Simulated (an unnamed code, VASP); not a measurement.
## Tl: VASP beside the unnamed code

```
Tl
1.0
     1.79285    1.03510    8.29499
    -1.79285    1.03510    8.29499
     0.00000   -2.07020    8.29499
Tl
3
Direct
  0.77906 0.77906 0.77906
  0.22094 0.22094 0.22094
  0.00000 0.00000 0.00000
```

Alike in both runs: task single point; functional PBE; k mesh 9 × 9 × 9; occupations fermi-dirac, width 0.05 eV; no spin polarisation.

|  | VASP | unnamed code |
| --- | --- | --- |
| version | VASP 6.6.1 | unnamed code |
| potentials or method | VASP PAW PBE potentials, release 64 (Tl_d) | unnamed-code PAW |
| plane-wave cutoff (eV) | 520 | 420 |
| valence electrons in the cell | 39 | 39 |

|  | VASP | unnamed code | unnamed code less VASP |
| --- | --- | --- | --- |
| gap on the k mesh at the Fermi level (eV) | none | none | - |
| pressure (GPa) | 0.6 | 0.6 | +0.06 |
| traceless stress, the component that is largest in VASP (GPa) | 0.24 | 0.24 | +0.001 |
| rms of the force components (eV/Å) | 0.008 | 0.008 | 0.0000 |

Atom by atom the forces differ by 0.000 eV/Å (rms over components). A gap of «none» marks a metal or a gap that the smearing closes.

Neither program's run includes spin-orbit coupling.

Time and hardware:

- unnamed code: 2.2 s of wall time on 2 threads of an Intel Xeon Platinum 8581C (Emerald Rapids), started by `dft run input.yaml --threads 2 --pin off --max-ram 5120MiB --backend cpu --events-out ev --progress --plain --runs-dir out`.

Each time is that of a single run on a host shared with other jobs, which can slow it. A run may also have computed things that aren't shown. The unnamed code was a development build. These times show the scale of the cost.
